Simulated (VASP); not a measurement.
Wanted: the native input for a VASP 6.6.1 run.

* Task: single point
* Functional: r2SCAN
* Potentials or basis: VASP PAW PBE potentials, release 64 (Hg, Te)
* Cutoff: 520 eV
* k mesh: 6 × 6 × 4
* Occupations: gaussian, width 0.02 eV
* Spin: no spin polarisation
* Dipole correction: no
* Further INCAR settings: ALGO = Normal; EDIFF = 1e-07; NBANDS = 36

Crystal: HgTe.

```
Hg Te
1.0
     4.72178    0.00000    0.00000
    -2.36089    4.08918    0.00000
     0.00000    0.00000   10.32375
Hg Te
3 3
Direct
  0.30897 0.30897 0.00000
  0.00000 0.69103 0.66667
  0.69103 0.00000 0.33333
  0.48891 0.48891 0.50000
  0.00000 0.51109 0.16667
  0.51109 0.00000 0.83333
```

This cell differs from its parent crystal: biaxial strain in the a-b plane: +1.0 %.

The input as run:

POSCAR

```
HgTe
1.0
    4.7217802523      0.0000000000      0.0000000000
   -2.3608901262      4.0891816496      0.0000000000
    0.0000000000      0.0000000000     10.3237526419
Hg Te
3 3
Direct
    0.3089662148      0.3089662148      0.0000000000
    0.0000000000      0.6910337852      0.6666666667
    0.6910337852      0.0000000000      0.3333333333
    0.4889075504      0.4889075504      0.5000000000
    0.0000000000      0.5110924496      0.1666666667
    0.5110924496      0.0000000000      0.8333333333
```

INCAR.step1

```
SYSTEM = HgTe
PREC = Accurate
ENCUT = 520
ISMEAR = 0
SIGMA = 0.02
LREAL = .False.
LASPH = .True.
NELM = 80
NBANDS = 36
GGA = PE
ALGO = Normal
EDIFF = 1E-4
LWAVE = .True.
LCHARG = .False.
```

INCAR.step2

```
SYSTEM = HgTe
PREC = Accurate
ENCUT = 520
EDIFF = 1E-7
ISMEAR = 0
SIGMA = 0.02
LREAL = .False.
LASPH = .True.
NELM = 80
ALGO = Normal
ISIF = 2
LWAVE = .False.
LCHARG = .False.
METAGGA = R2SCAN
LMIXTAU = .True.
NBANDS = 36
ISTART = 1
```

KPOINTS

```
Automatic mesh
0
Gamma
  6 6 4
  0 0 0
```

Potentials or basis: VASP PAW PBE potentials, release 64 (Hg, Te).

Command:

```sh
$ cat potpaw_PBE.64/Hg/POTCAR potpaw_PBE.64/Te/POTCAR > POTCAR
$ cp INCAR.step1 INCAR
$ mpirun -np 1 vasp_std > vasp.out
$ cp INCAR.step2 INCAR
$ mpirun -np 1 vasp_std > vasp.out
```

It gave:

| Property | Result |
| --- | --- |
| Pressure | -0.4 GPa |
| Largest force | 0.051 eV/Å |
| Band gap on the k mesh | 0.93 eV, indirect (least direct gap 1.06 eV) |

Caveat: the cell differs from its parent crystal (biaxial strain in the a-b plane: +1.0 %); the PAW data sets were made with another functional, which shifts forces and pressure a little; spin-orbit coupling is left out, which moves the levels of the heavy elements.

Wall time 7.2 min on 1 thread of Intel(R) Xeon(R) Platinum 8559C (Emerald Rapids), with other jobs on the host, peak memory 0.43 GiB.
